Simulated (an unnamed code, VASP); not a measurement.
**Cs2KCdF6 in VASP and in the unnamed code**

File POSCAR:

```
Cs2KCdF6
1.0
    0.0000000000      4.6231940000      4.6231940000
    4.6231940000      0.0000000000      4.6231940000
    4.6231940000      4.6231940000      0.0000000000
K Cd F Cs
1 1 6 2
Direct
    0.5000000000      0.5000000000      0.5000000000
    0.0000000000      0.0000000000      0.0000000000
    0.7850000000      0.2150000000      0.2150000000
    0.2150000000      0.7850000000      0.2150000000
    0.2150000000      0.7850000000      0.7850000000
    0.7850000000      0.2150000000      0.7850000000
    0.2150000000      0.2150000000      0.7850000000
    0.7850000000      0.7850000000      0.2150000000
    0.2500000000      0.2500000000      0.2500000000
    0.7500000000      0.7500000000      0.7500000000
```

INCAR.step1

```
PREC = Accurate
ENCUT = 640
EDIFF = 1E-5
ISMEAR = -1
SIGMA = 0.0132
LREAL = F
LASPH = T
NELM = 300
ALGO = All
ISIF = 2
LWAVE = T
LCHARG = F
NBANDS = 52
GGA = PE
GGA_COMPAT = F
ISEARCH = 1
KPAR = 2
```

Contents of INCAR.step2:

```
PREC = Accurate
ENCUT = 640
EDIFF = 1E-6
ISMEAR = -1
SIGMA = 0.0132
LREAL = F
LASPH = T
NELM = 300
ALGO = All
ISIF = 2
LWAVE = F
LCHARG = F
GGA = PE
LHFCALC = T
AEXX = 0.25
PRECFOCK = Fast
NBANDS = 52
ISTART = 1
GGA_COMPAT = F
ISEARCH = 1
KPAR = 2
```

KPOINTS

```
Automatic mesh
0
Gamma
  2 2 2
```

Input for the unnamed code:

```yaml
crystal:
  lattice:
    - [0.0, 4.623194, 4.623194]
    - [4.623194, 0.0, 4.623194]
    - [4.623194, 4.623194, 0.0]
  atoms:
    - { symbol: K, position: [0.5, 0.5, 0.5] }
    - { symbol: Cd, position: [0.0, 0.0, 0.0] }
    - { symbol: F, position: [0.785, 0.215, 0.215] }
    - { symbol: F, position: [0.215, 0.785, 0.215] }
    - { symbol: F, position: [0.215, 0.785, 0.785] }
    - { symbol: F, position: [0.785, 0.215, 0.785] }
    - { symbol: F, position: [0.215, 0.215, 0.785] }
    - { symbol: F, position: [0.785, 0.785, 0.215] }
    - { symbol: Cs, position: [0.25, 0.25, 0.25] }
    - { symbol: Cs, position: [0.75, 0.75, 0.75] }
  symmetry: { tolerance: 0.0003 }
kpoints:
  mp_grid: { grid: [2, 2, 2], shift: [0, 0, 0] }
magnetization:
  spin_polarized: false
scf:
  occupations: { method: fermi_dirac, width: 0.0132 }
hamiltonian:
  pseudopotentials: { kind: paw }
  xc: pbe0
basis:
  ecutwfc: 420
  fft_grid_basis: typed
output:
  forces: true
  stress: true
  eigenvalues: true
  bader: true
  populations: true
  elf: true
  write_potential: true
  volumetric_format: npy
  dos:
    e_range: [-12, 8]
    de: 0.05
    projected: { site_lists: { Cd: [Cd], Cs: [Cs], F: [F], K: [K] } }
    method: { smearing: { sigma: 0.1, scheme: gaussian } }
```

Alike in both runs: task single point; functional PBE0; k mesh 2 × 2 × 2; occupations fermi-dirac, width 0.0132 eV; no spin polarisation.

```csv
,VASP,unnamed code
version,VASP 6.6.1,unnamed code
potentials or method,"VASP PAW PBE potentials, release 64 (K_sv, Cd, F, Cs_sv)",PAW plane waves
plane-wave cutoff (eV),640,420
valence electrons in the cell,81,89
```

|  | VASP | unnamed code | unnamed code less VASP |
| --- | --- | --- | --- |
| pressure (GPa) | 7.0 | 6.5 | -0.50 |
| rms of the force components (eV/Å) | 1.197 | 1.051 | -0.1458 |

Atom by atom the forces differ by 0.146 eV/Å (rms over components). VASP's potentials hold 81 valence electrons a cell and the unnamed code's 89, so a difference there can come from the potentials and not from the codes. The unnamed code's warnings: stress exchange threshold loose, stress scf threshold loose.

The k mesh is coarse, so the values compare programs but aren't converged. Neither program's run includes spin-orbit coupling.

How long it took:

- unnamed code: 98 s of wall time on 2 threads of an Arm Neoverse N1, started by `dft run input.yaml --threads 2 --pin off --max-ram 5120MiB --backend cpu --events-out ev --progress --plain --runs-dir out`.

Each time is that of a single run on a host shared with other jobs, which can slow it. A time includes anything else that the run computed. The unnamed code was a development build.
